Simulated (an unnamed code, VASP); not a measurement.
## One calculation of Al4Cl, two programs

```
Al Cl
1.0
    -1.96795    1.96795    6.58569
     1.96795   -1.96795    6.58569
     1.96795    1.96795   -6.58569
Al Cl
4 1
Direct
  0.25000 0.75000 0.50000
  0.75000 0.25000 0.50000
  0.40062 0.40062 0.00000
  0.59938 0.59938 0.00000
  0.00000 0.00000 0.00000
```

Change from the starting cell: species swapped into the SrIn4 type (I4/mmm, No. 139).

Alike in both runs: functional PBE; k mesh 14 × 14 × 14; occupations gaussian, width 0.1 eV; no spin polarisation.

The unnamed code relaxed the structure, and its values are those at the end. VASP's run is a single point on that final structure, the one shown.

|  | VASP | unnamed code |
| --- | --- | --- |
| version | VASP 6.6.1 | unnamed code |
| potentials or method | VASP PAW PBE potentials, release 64 (Al, Cl) | scalar-relativistic, plane waves, PAW |
| plane-wave cutoff (eV) | 520 | 420 |
| valence electrons in the cell | 19 | 19 |

|  | VASP | unnamed code | unnamed code less VASP |
| --- | --- | --- | --- |
| gap on the k mesh at the Fermi level (eV) | none | none | - |
| pressure (GPa) | 0.0 | 0.0 | +0.04 |

A gap of «none» marks a metal or a gap that the smearing closes.

Cost of the runs:

- unnamed code: 171 s of wall time on 1 thread of an Intel Xeon at 2.5 GHz (Skylake/Cascade Lake), started by `dft run input.yaml --threads 1 --pin off --max-ram 2560MiB --backend cpu --events-out ev --progress --plain --runs-dir out`.

Each run was timed once on a shared host, so it is rough. The unnamed code's time covers its whole relaxation, of 4 steps. The unnamed code was a development build.
